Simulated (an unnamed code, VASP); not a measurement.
This is a calculation of BN for the unnamed code.

The input input.yaml:

```yaml
crystal:
  lattice:
    - [2.49824, 0.0, 0.0]
    - [-1.24912, 2.1635393048, 0.0]
    - [0.0, 0.0, 6.6357]
  atoms:
    - { symbol: "N", position: [0.6666666667, 0.3333333333, 0.25] }
    - { symbol: "N", position: [0.3333333333, 0.6666666667, 0.75] }
    - { symbol: B, position: [0.6666666667, 0.3333333333, 0.75] }
    - { symbol: B, position: [0.3333333333, 0.6666666667, 0.25] }
hamiltonian:
  xc: pbe
  pseudopotentials: { kind: paw }
kpoints:
  mp_grid: { grid: [12, 12, 4] }
scf:
  occupations: { method: fermi_dirac, width: 0.05 }
output:
  forces: true
  stress: true
relax:
  f_tol: 0.01
  max_steps: 40
  cell: { stress_tol: 0.05 }
```

Potentials or basis: unnamed-code PAW.

Command:

```bash
$ dft run input.yaml --threads 2 --pin off --max-ram 5632MiB --backend cpu --events-out ev --progress --plain --runs-dir out
```

Problem. Set up the same calculation for VASP 6.6.1. Potentials there: VASP PAW PBE potentials, release 64 (N, B).

Solution. As run (the cutoff follows the program's own potentials):

File INCAR:

```
ALGO     = Normal         # electronic algorithm
EDIFF    = 1E-6           # SCF threshold, eV
EDIFFG   = -0.01          # ionic threshold
ENCUT    = 600            # plane-wave cutoff, eV
GGA      = PE             # functional
IBRION   = 2              # ionic algorithm
ISIF     = 3              # what is computed and relaxed
ISMEAR   = -1             # smearing method
LASPH    = T              # aspherical terms in the spheres
LCHARG   = F              # write CHGCAR
LREAL    = F              # projectors in reciprocal space
LWAVE    = F              # write WAVECAR
NELM     = 100            # most SCF steps
NSW      = 60             # ionic steps
PREC     = Accurate       # precision mode
SIGMA    = 0.05           # smearing width, eV
```

KPOINTS

```
k-points
0
Gamma
  12 12 4
```

POSCAR

```
BN
1.0
    2.4982400000      0.0000000000      0.0000000000
   -1.2491200000      2.1635393048      0.0000000000
    0.0000000000      0.0000000000      6.6357000000
N B
2 2
Direct
    0.6666666667      0.3333333333      0.2500000000
    0.3333333333      0.6666666667      0.7500000000
    0.6666666667      0.3333333333      0.7500000000
    0.3333333333      0.6666666667      0.2500000000
```

Potentials or basis: VASP PAW PBE potentials, release 64 (N, B).

The run is started by

```console
$ cat potpaw_PBE.64/N/POTCAR potpaw_PBE.64/B/POTCAR > POTCAR
$ mpirun -np 1 vasp_std > vasp.out
```

Both were run:

|  | VASP | unnamed code | unnamed code less VASP |
| --- | --- | --- | --- |
| relaxed volume (Å³/atom) | 10.44 | 11.44 | +1.000 |
| relaxed cell length with the largest relative difference (Å) | 7.638 | 8.371 | +0.7324 |

One of these differences is far larger than is usual between the two programs; its cause wasn't traced.

Noted on VASP's run: the volume moved by over 15 %. Noted on the unnamed code's run: the volume moved by over 15 %; the plane-wave basis is chosen anew once the cell has moved, so the energies of steps on either side of that aren't comparable.

Time and hardware:

- unnamed code: 53 s of wall time on 2 threads of an Intel Xeon at 2.5 GHz (Skylake/Cascade Lake), started by `dft run input.yaml --threads 2 --pin off --max-ram 5632MiB --backend cpu --events-out ev --progress --plain --runs-dir out`.

Each run was timed once on a host shared with other jobs, which can slow it. The unnamed code's time covers its whole relaxation, of 28 steps. The unnamed code was a development build. These times show the scale of the cost.
